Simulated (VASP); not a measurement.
# WS2 (P6_3/mmc) in VASP: further runs, part 2 of 2

VASP 6.6.1.

## (6) Single point, PBEsol (atoms shifted along a free coordinate)

INCAR

```
SYSTEM = WS2
  ALGO = Normal
  EDIFF = 1E-7
  ENCUT = 520
  GGA = PS
  ISIF = 2
  ISMEAR = 0
  LASPH = .True.
  LCHARG = .True.
  LELF = .True.
  LREAL = .False.
  LVHAR = .True.
  LWAVE = .False.
  NBANDS = 35
  NELM = 80
  PREC = Accurate
  SIGMA = 0.05
```

KPOINTS

```
k-points
0
Gamma
  12 12 2
  0 0 0
```

POSCAR

```
WS2
1.0
    3.1739402409      0.0000000000      0.0000000000
   -1.5869701204      2.7487128787      0.0000000000
    0.0000000000      0.0000000000     12.8084356442
W S
2 4
Direct
    0.3333333333      0.6666666667      0.2500000000
    0.6666666667      0.3333333333      0.7500000000
    0.3333333333      0.6666666667      0.6134192893
    0.6666666667      0.3333333333      0.1134192893
    0.3333333333      0.6666666667      0.8865807107
    0.6666666667      0.3333333333      0.3865807107
```

Potentials or basis: VASP PAW PBE potentials, release 64 (W_sv, S).

On the command line:

```
cat potpaw_PBE.64/W_sv/POTCAR potpaw_PBE.64/S/POTCAR > POTCAR
mpirun -np 1 vasp_std > vasp.out
```

Run time: 74 s. Hardware: 1 thread of Intel Xeon 6975P-C (Granite Rapids), shared host; peak memory 0.28 GiB.

It converged, with:

- Free energy: -49.2953 eV
- Pressure: -17.4 GPa
- Largest force: 2.996 eV/Å
- Band gap on the k mesh: 0.82 eV (least direct gap 1.66 eV)

Forces on the atoms (eV/Å):
```
W    0.000  0.000  0.000
W    0.000  0.000  0.000
S    0.000  0.000  2.996
S    0.000  0.000  2.996
S    0.000  0.000 -2.996
S    0.000  0.000 -2.996
```

Stress tensor (GPa, compression positive):
```
-11.44   0.00   0.00
  0.00 -11.44   0.00
  0.00   0.00 -29.36
```

Levels at points of the mesh, in eV from the valence-band top:
| k point | band 22 | band 23 | band 24 | band 25 | band 26 | band 27 | band 28 | band 29 | band 30 | band 31 |
| --- | --- | --- | --- | --- | --- | --- | --- | --- | --- | --- |
| (0.00, 0.00, 0.00) | -1.05 | -1.05 | -0.98 | -0.98 | -0.13 | 2.27 | 2.27 | 2.48 | 2.48 | 2.59 |
| (0.50, 0.00, 0.00) | -2.52 | -1.27 | -1.14 | -1.09 | -0.79 | 2.49 | 2.82 | 2.85 | 2.91 | 3.05 |
| (0.00, 0.00, 0.50) | -1.02 | -1.02 | -1.02 | -0.39 | -0.39 | 2.36 | 2.36 | 2.36 | 2.36 | 2.63 |
| (0.50, 0.00, 0.50) | -2.69 | -1.19 | -1.19 | -0.94 | -0.94 | 2.78 | 2.78 | 2.83 | 2.83 | 3.34 |

Caveat: the cell differs from its parent crystal (atoms shifted along a free coordinate); the stress differs along the axes, from -29 to -11 GPa; the PAW data sets were made with another functional, which shifts forces and pressure a little; spin-orbit coupling is left out, which moves the levels of the heavy elements; this functional lacks dispersion, which binds layers or chains, so the pressure and a relaxed spacing across them are unreliable. A k mesh can miss the band edges.

## (7) Single point, PBEsol (atoms shifted along a free coordinate)

INCAR

```
SYSTEM = WS2
PREC = Accurate ; ENCUT = 520
EDIFF = 1E-7 ; ISMEAR = 0
SIGMA = 0.05 ; LREAL = .False.
LASPH = .True. ; NELM = 100
ALGO = Normal ; ISIF = 2
LWAVE = .False. ; LCHARG = .False.
GGA = PS ; NBANDS = 35
```

KPOINTS

```
Automatic mesh
0
Gamma
  12 12 2
  0 0 0
```

POSCAR

```
WS2
1.0
    3.1739402409      0.0000000000      0.0000000000
   -1.5869701204      2.7487128787      0.0000000000
    0.0000000000      0.0000000000     12.8084356442
W S
2 4
Direct
    0.3333333333      0.6666666667      0.2500000000
    0.6666666667      0.3333333333      0.7500000000
    0.3333333333      0.6666666667      0.6396781747
    0.6666666667      0.3333333333      0.1396781747
    0.3333333333      0.6666666667      0.8603218253
    0.6666666667      0.3333333333      0.3603218253
```

Potentials or basis: VASP PAW PBE potentials, release 64 (W_sv, S).

On the command line:

```
cat potpaw_PBE.64/W_sv/POTCAR potpaw_PBE.64/S/POTCAR > POTCAR
mpirun -np 1 vasp_std > vasp.out
```

OUTCAR:

```text
SYSTEM = WS2
   PREC = Accurate
   ENCUT = 520
   EDIFF = 1E-7
   ISMEAR = 0
   LREAL = .False.
   LASPH = .True.
   NELM = 100
   ISIF = 2
   GGA = PS

 ion  position               nearest neighbor table
   1  0.333  0.667  0.250-   4 2.31   6 2.31   4 2.31   6 2.31   4 2.31   6 2.31
   2  0.667  0.333  0.750-   3 2.31   5 2.31   3 2.31   5 2.31   3 2.31   5 2.31
   3  0.333  0.667  0.640-   2 2.31   2 2.31   2 2.31
   4  0.667  0.333  0.140-   1 2.31   1 2.31   1 2.31
   5  0.333  0.667  0.860-   2 2.31   2 2.31   2 2.31
   6  0.667  0.333  0.360-   1 2.31   1 2.31   1 2.31

  LATTYP: Found a hexagonal cell.
 ALAT       =     3.1739402409
 C/A-ratio  =     4.0354999376

  Lattice vectors:

 A1 = (   3.1739402409,   0.0000000000,   0.0000000000)
 A2 = (  -1.5869701204,   2.7487128787,   0.0000000000)
 A3 = (   0.0000000000,   0.0000000000,  12.8084356442)

Analysis of symmetry for initial positions (statically):
=====================================================================
 Subroutine PRICEL returns:
 Original cell was already a primitive cell.

 Routine SETGRP: Setting up the symmetry group for a
 hexagonal supercell.

 Subroutine GETGRP returns: Found 24 space group operations
 (whereof 12 operations were pure point group operations)
 out of a pool of 24 trial point group operations.

The static configuration has the point symmetry D_3d.
 The point group associated with its full space group is D_6h.

Analysis of symmetry for dynamics (positions and initial velocities):
=====================================================================
 Subroutine PRICEL returns:
 Original cell was already a primitive cell.

 Routine SETGRP: Setting up the symmetry group for a
 hexagonal supercell.

 Subroutine GETGRP returns: Found 24 space group operations
 (whereof 12 operations were pure point group operations)
 out of a pool of 24 trial point group operations.

The dynamic configuration has the point symmetry D_3d.
 The point group associated with its full space group is D_6h.

 Subroutine INISYM returns: Found 24 space group operations
 (whereof 12 operations are pure point group operations),
 and found     1 'primitive' translations

----------------------------------------------------------------------------------------

                                     Primitive cell

  volume of cell :     111.7440

  direct lattice vectors                    reciprocal lattice vectors
     3.173940241  0.000000000  0.000000000     0.315065793  0.181903321  0.000000000
    -1.586970120  2.748712879  0.000000000     0.000000000  0.363806641  0.000000000
     0.000000000  0.000000000 12.808435644     0.000000000  0.000000000  0.078073547

  length of vectors
     3.173940241  3.173940241 12.808435644     0.363806641  0.363806641  0.078073547

  position of ions in fractional coordinates (direct lattice)
     0.333333333  0.666666667  0.250000000
     0.666666667  0.333333333  0.750000000
     0.333333333  0.666666667  0.639678175
     0.666666667  0.333333333  0.139678175
     0.333333333  0.666666667  0.860321825
     0.666666667  0.333333333  0.360321825

  ion indices of the primitive-cell ions
   primitive index   ion index
                 1           1
                 2           2
                 3           3
[... 34 lines left out ...]
  0.166667 -0.000000  0.000000      6.000000
  0.250000 -0.000000  0.000000      6.000000
  0.333333 -0.000000  0.000000      6.000000
  0.416667 -0.000000  0.000000      6.000000
[... 16 lines left out ...]
  0.250000 -0.000000  0.500000      6.000000
  0.333333 -0.000000  0.500000      6.000000
 [... further k-points ...]
   k-points           NKPTS =     38   k-points in BZ     NKDIM =     38   number of bands    NBANDS=     35
   number of dos      NEDOS =    301   number of ions     NIONS =      6
   total plane-waves  NPLWV =  55296
   dimension x,y,z NGX =    24 NGY =   24 NGZ =   96
   dimension x,y,z NGXF=    48 NGYF=   48 NGZF=  192
   ions per type =               2   4
   NGX,Y,Z   is equivalent  to a cutoff of  12.57, 12.57, 12.46 a.u.
   NGXF,Y,Z  is equivalent  to a cutoff of  25.14, 25.14, 24.92 a.u.
 SYSTEM =  WS2
   PREC   = accura    normal or accurate (medium, high low for compatibility)
   ISTART =      0    job   : 0-new  1-cont  2-samecut
   ICHARG =      2    charge: 1-file 2-atom 10-const
   ISPIN  =      1    spin polarized calculation?
   LNONCOLLINEAR =      F non collinear calculations
   LSORBIT =      F    spin-orbit coupling
   LASPH  =      T    aspherical Exc in radial PAW
   ENCUT  =  520.0 eV  38.22 Ry    6.18 a.u.   5.90  5.90 23.82*2*pi/ulx,y,z
   NELM   =    100;   NELMIN=  2; NELMDL= -5     # of ELM steps
   EDIFF  = 0.1E-06   stopping-criterion for ELM
   LREAL  =      F    real-space projection
   EDIFFG = 0.1E-05   stopping-criterion for IOM
   NSW    =      0    number of steps for IOM
   IBRION =     -1    ionic relax: 0-MD 1-quasi-New 2-CG
   NFREE  =      0    steps in history (QN), initial steepest desc. (CG)
   ISIF   =      2    stress and relaxation
   ISYM   =      2    0-nonsym 1-usesym 2-fastsym
   POTIM  = 0.5000    time-step for ionic-motion
   TEBEG  =    0.0;   TEEND  =   0.0 temperature during run
   PSTRESS=    0.0 pullay stress
   NELECT =      52.0000    total number of electrons
   NUPDOWN=      -1.0000    fix difference up-down
   EMIN   =  10.00;   EMAX   =-10.00  energy-range for DOS
   EFERMI =   0.00;   METHOD = LEGACY
   ISMEAR =     0;   SIGMA  =   0.05  broadening in eV -4-tet -1-fermi 0-gaus
   EFERMI_NEDOS =   21; number of points for ismear=-14 and -15
   IALGO  =     38    algorithm
   IMIX   =      4    mixing-type and parameters
     AMIX     =   0.40;   BMIX     =  1.00
     AMIX_MAG =   1.60;   BMIX_MAG =  1.00
  volume/ion in A,a.u.               =      18.62       125.68
  Fermi-wavevector in a.u.,A,eV,Ry     =   1.268629  2.397361 21.897473  1.609419
  Thomas-Fermi vector in A             =   2.401713
   LORBIT       =      0    0 simple, 1 ext, 2 COOP (PROOUT), +10 PAW based schemes
   GGA     = PS    functional components
   LHFCALC =     F    Hartree Fock is set to
   AEXX    =    0.0000 exact exchange contribution
   IVDW    =     0    specifies the selected vdW correction
   LEPSILON=     F    determine dielectric tensor
   LRPA    =     F    only Hartree local field effects (RPA)
 non-spin polarized calculation
 Gauss-broadening in eV      SIGMA  =   0.05
  energy-cutoff  :      520.00
  volume of cell :      111.74
 maximum number of plane-waves:      3038
 NGX is ok and might be reduce to    24

 number of electron      51.9999997 magnetization

 Free energy of the ion-electron system (eV)
  ---------------------------------------------------
  ext. energy  EPLUGINS =         0.00000000
  ---------------------------------------------------
  free energy    TOTEN  =       -49.56675367 eV

  energy without entropy =      -49.56653650  energy(sigma->0) =      -49.56664509

 E-fermi :   7.1835     XC(G=0): -10.5661

 val. band max:        7.1598460293   @ k =   0.0000   0.0000   0.0000
 cond. band min:       7.2487049526   @ k =   0.3333   0.3333   0.0000
 fundamental gap:      0.0888589233
 Fermi energy:         7.1835272298

 k-point     1 :       0.0000    0.0000    0.0000
  band No.  band energies     occupation
      1     -67.7244      2.00000
      2     -67.7244      2.00000
      3     -32.0516      2.00000
      4     -32.0516      2.00000
      5     -31.9446      2.00000
      6     -31.9446      2.00000
[... 901 lines left out ...]
     34      11.2008      0.00000
     35      12.9632      0.00000

 [... further k-points ...]

------------------------ aborting loop because EDIFF is reached ----------------------------------------

  FORCE on cell =-STRESS in cart. coord.  units (eV):
  Direction    XX          YY          ZZ          XY          YZ          ZX
  --------------------------------------------------------------------------------------
  -------------------------------------------------------------------------------------
  Total        6.7038009      6.7038009     19.7434713      0.0000000      0.0000000      0.0000000
  in kB       96.1186094     96.1186094    283.0804527      0.0000000      0.0000000      0.0000000
  external PRESSURE =     158.4392238 kB  Pullay stress =       0.0000000 kB

 VOLUME and BASIS-vectors are now :
 -----------------------------------------------------------------------------
  energy-cutoff  :      520.00
  volume of cell :      111.74
      direct lattice vectors                 reciprocal lattice vectors
     3.173940241  0.000000000  0.000000000     0.315065793  0.181903321  0.000000000
    -1.586970120  2.748712879  0.000000000     0.000000000  0.363806641  0.000000000
     0.000000000  0.000000000 12.808435644     0.000000000  0.000000000  0.078073547

 POSITION                                       TOTAL-FORCE (eV/Angst)
 -----------------------------------------------------------------------------------
     -0.00000      1.83248      3.20211         0.000000      0.000000      0.000000
      1.58697      0.91624      9.60633        -0.000000      0.000000      0.000000
     -0.00000      1.83248      8.19328         0.000000     -0.000000     -3.545386
      1.58697      0.91624      1.78906        -0.000000      0.000000     -3.545386
     -0.00000      1.83248     11.01938         0.000000      0.000000      3.545386
      1.58697      0.91624      4.61516        -0.000000     -0.000000      3.545386
 -----------------------------------------------------------------------------------
    total drift:                                0.000000     -0.000000      0.000000

  FREE ENERGIE OF THE ION-ELECTRON SYSTEM (eV)
  ---------------------------------------------------
  free  energy   TOTEN  =       -49.5667536723 eV

  energy  without entropy=      -49.5665365006  energy(sigma->0) =      -49.56664509
```

OSZICAR:

```text
N       E                     dE             d eps       ncg     rms          rms(c)
DAV:   1     0.521469903672E+03    0.52147E+03   -0.28537E+04  2940   0.148E+03
DAV:   2    -0.193503853134E+02   -0.54082E+03   -0.52246E+03  3119   0.408E+02
DAV:   3    -0.512292730785E+02   -0.31879E+02   -0.31423E+02  3317   0.968E+01
DAV:   4    -0.519995150623E+02   -0.77024E+00   -0.76659E+00  3268   0.157E+01
DAV:   5    -0.520171226965E+02   -0.17608E-01   -0.17597E-01  3232   0.248E+00    0.470E+01
DAV:   6    -0.498345505076E+02    0.21826E+01   -0.65405E+00  3059   0.171E+01    0.202E+01
DAV:   7    -0.496100912041E+02    0.22446E+00   -0.13001E+00  3011   0.570E+00    0.692E+00
DAV:   8    -0.495702808986E+02    0.39810E-01   -0.19990E-01  3154   0.273E+00    0.174E+00
DAV:   9    -0.495677458156E+02    0.25351E-02   -0.17110E-02  3372   0.705E-01    0.929E-01
DAV:  10    -0.495668096986E+02    0.93612E-03   -0.13154E-02  3234   0.635E-01    0.185E-01
DAV:  11    -0.495667122843E+02    0.97414E-04   -0.20382E-03  2966   0.243E-01    0.979E-02
DAV:  12    -0.495667256829E+02   -0.13399E-04   -0.95852E-05  3018   0.673E-02    0.198E-02
DAV:  13    -0.495667495946E+02   -0.23912E-04   -0.20708E-05  3136   0.246E-02    0.259E-02
DAV:  14    -0.495667531339E+02   -0.35393E-05   -0.67018E-06  2964   0.127E-02    0.708E-03
DAV:  15    -0.495667535752E+02   -0.44132E-06   -0.12334E-06  2934   0.562E-03    0.377E-03
DAV:  16    -0.495667536723E+02   -0.97104E-07   -0.10801E-07  2070   0.164E-03
   1 F= -.49566754E+02 E0= -.49566645E+02  d E =-.217172E-03
```

stdout:

```text
POSCAR found type information on POSCAR W S
 POSCAR found :  2 types and       6 ions
 scaLAPACK will be used
 -----------------------------------------------------------------------------
|                                                                             |
|                                                                             |
|     You enforced a specific xc type in the INCAR file but a different       |
|     I HOPE YOU KNOW WHAT YOU ARE DOING!                                     |
|                                                                             |
 -----------------------------------------------------------------------------

 LDA part: xc-table for (Slater+PW92), standard interpolation
 POSCAR, INCAR and KPOINTS ok, starting setup
 FFT: planning ... GRIDC
 FFT: planning ... GRID_SOFT
 FFT: planning ... GRID
 WAVECAR not read
 entering main loop
```

Wall time 78 s (1 thread of Intel Xeon 6975P-C (Granite Rapids), shared host); peak memory 0.27 GiB.

Results:

```yaml
Free_energy: -49.5668 eV
Pressure: 15.8 GPa
Largest_force: 3.545 eV/Å
Band_gap_on_the_k_mesh: 0.09 eV (least direct gap 1.38 eV)
```

Forces on the atoms (eV/Å):
```
W    0.000  0.000  0.000
W    0.000  0.000  0.000
S    0.000  0.000 -3.545
S    0.000  0.000 -3.545
S    0.000  0.000  3.545
S    0.000  0.000  3.545
```

Levels at points of the mesh, in eV from the valence-band top:
```csv
k point,band 24,band 25,band 26,band 27,band 28,band 29
"(0.00, 0.00, 0.00)",-1.92,-0.92,0.00,1.86,1.86,1.87
"(0.50, 0.00, 0.00)",-2.72,-2.12,-2.00,1.56,1.58,2.08
"(0.00, 0.00, 0.50)",-2.77,-0.31,-0.31,1.87,1.87,1.87
"(0.50, 0.00, 0.50)",-2.75,-2.06,-2.06,1.57,1.57,2.10
```

Caveat: the cell differs from its parent crystal (atoms shifted along a free coordinate); the stress differs along the axes, from 10 to 28 GPa; the PAW data sets were made with another functional, which shifts forces and pressure a little; spin-orbit coupling is left out, which moves the levels of the heavy elements; this functional lacks dispersion, which binds layers or chains, so the pressure and a relaxed spacing across them are unreliable.

## (8) Overview

| cell | gap on the mesh (eV) | pressure (GPa) | largest force (eV/Å) |
| --- | --- | --- | --- |
| as given, atomic positions A | 1.05 | -11.5 | 1.87 |
| as given, atomic positions B | 0.51 | -22.0 | 3.85 |
| as given, atomic positions C | 0.81 | 5.1 | 1.35 |
| as given, atomic positions D | 1.13 | -4.0 | 0.44 |
| as given, atomic positions E | 0.82 | -17.4 | 3.00 |
| as given, atomic positions F | 0.09 | 15.8 | 3.55 |

Alike in all rows: task single point; level PBEsol; potentials or basis VASP PAW PBE potentials, release 64 (W_sv, S); no spin polarisation; k mesh 12 × 12 × 2; cutoff (eV) 520; smearing gaussian 0.05 eV.

Caveats: the PAW data sets were made with another functional, which shifts forces and pressure a little; spin-orbit coupling is left out, which moves the levels of the heavy elements; this functional lacks dispersion, which binds layers or chains, so the pressure and a relaxed spacing across them are unreliable (at least some runs); the stress differs along the axes, from -18 to -8 GPa (at least some runs); the stress differs along the axes, from -39 to -14 GPa (at least some runs); the stress differs along the axes, from 2 to 11 GPa (at least some runs); the cell stands under tension (at least some runs).

Absolute energies hang on the potentials; compare differences alone.
